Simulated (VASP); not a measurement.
Ge62As (a cell with a defect), 63 atoms in the cell. The cell holds a defect, 63 atoms: a = 11.351 Å, b = 11.351 Å, c = 11.351 Å, α = 90.00°, β = 90.00°, γ = 90.00°. 

* Program: VASP 6.6.1
* Task: single point
* Functional: PBEsol
* Potentials or basis: VASP PAW PBE potentials, release 64 (Ge_d, As)
* Cutoff: 410 eV
* k mesh: 1 × 1 × 1
* Occupations: fermi-dirac, width 0.05 eV
* Spin: no spin polarisation
* Dipole correction: no
* Charge: 1
* Further INCAR settings: LREAL = Auto; ALGO = Normal; EDIFF = 1e-06; NBANDS = 474; NELECT = 872.0

Potentials or basis: VASP PAW PBE potentials, release 64 (Ge_d, As).

The run is started by

```bash
$ cat potpaw_PBE.64/Ge_d/POTCAR potpaw_PBE.64/As/POTCAR > POTCAR
$ mpirun -np 1 vasp_gam > vasp.out
```

Hardware: 1 thread of Intel(R) Xeon(R) Platinum 8259CL CPU @ 2.50GHz (Skylake/Cascade Lake) (shared host).

Question: How long does it take, and how much memory?

Answer: Run time: 16 min on 1 thread of Intel(R) Xeon(R) Platinum 8259CL CPU @ 2.50GHz (Skylake/Cascade Lake), with other jobs on the host, peak memory 1 GiB. Counts: scf iterations 20, k points 1.
